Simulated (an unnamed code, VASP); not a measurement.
# One calculation of InSb, two programs

```
In Sb
1.0
     2.93647    0.00000    0.00000
     0.00000    5.92213    0.00000
     0.00000    0.00000    3.01348
In Sb
1 1
Direct
  0.00000 0.00000 0.12457
  0.00000 0.50000 0.12543
```

Change from the starting cell: strain -0.050 along x and y, -0.025 along z, atoms carried along.

Alike in both runs: task single point; functional PBE; k mesh 20 × 10 × 20; occupations gaussian, width 0.15 eV; no spin polarisation.

|  | VASP | unnamed code |
| --- | --- | --- |
| version | VASP 6.6.1 | unnamed code |
| potentials or method | VASP PAW PBE potentials, release 64 (In_d, Sb), cutoff 520 eV | scalar-relativistic, plane waves, PAW |
| valence electrons in the cell | 18 | 28 |

```csv
,VASP,unnamed code,unnamed code less VASP
gap on the k mesh at the Fermi level (eV),none,none,-
pressure (GPa),7.5,7.5,-0.01
"traceless stress, the component that is largest in VASP (GPa)",-1.83,-1.84,-0.005
```

A gap of «none» marks a metal or a gap that the smearing closes. VASP's potentials hold 18 valence electrons a cell and the unnamed code's 28, so a difference there can come from the potentials and not from the codes.

Spin-orbit coupling is off throughout.

Run times:

|  | VASP | unnamed code |
| --- | --- | --- |
| wall time | not given | 45 s |
| run on | 1 core | 2 threads |
| processor | AMD EPYC 9R45 (Zen 5) | Intel Xeon at 2.7 GHz |
| launch command | `mpirun -np 1 vasp_std > vasp.out` | `dft run input.yaml --threads 2 --pin off --max-ram 5120MiB --backend cpu --events-out ev --progress --plain --runs-dir out` |

Each run was timed once on a host shared with other jobs, which can slow it. A run may also have computed things that aren't shown. The unnamed code was a development build.
